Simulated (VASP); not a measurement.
The system is NaH.

```
CELL_PARAMETERS angstrom
0.00000 2.39751 2.39751
2.39751 0.00000 2.39751
2.39751 2.39751 0.00000
ATOMIC_POSITIONS crystal
Na 0.00000 0.00000 0.00000
H 0.50000 0.50000 0.50000
```

Base run:

```yaml
Program: VASP 6.6.1
Functional: PBEsol
Potentials_or_basis: VASP PAW PBE potentials, release 64 (Na_pv, H)
Cutoff: 500 eV
k_mesh: 6 × 6 × 6
Occupations: gaussian, width 0.01 eV
Spin: no spin polarisation
```

Its results: band gap on the k mesh 3.65 eV (least direct gap 4.51 eV); pressure -0.1 GPa.

The run is repeated on the same cell with these changes: functional from PBEsol to r2SCAN; cutoff from 500 eV to 550 eV. What comes out?

Band gap on the k mesh 4.46 eV (least direct gap 5.26 eV); pressure -0.3 GPa.

Caveats: the PAW data sets were made with another functional, which shifts forces and pressure a little.

A k mesh can miss the band edges.

Wall-clock times with 2 atoms in the input: PBEsol single point, 6.1 s; r2SCAN single point, 23 s. They ran on one MPI rank of Intel Xeon Platinum 8259CL (Skylake/Cascade Lake). The times give a sense of scale, and aren't a controlled comparison. The hosts were shared, so the times are rough.
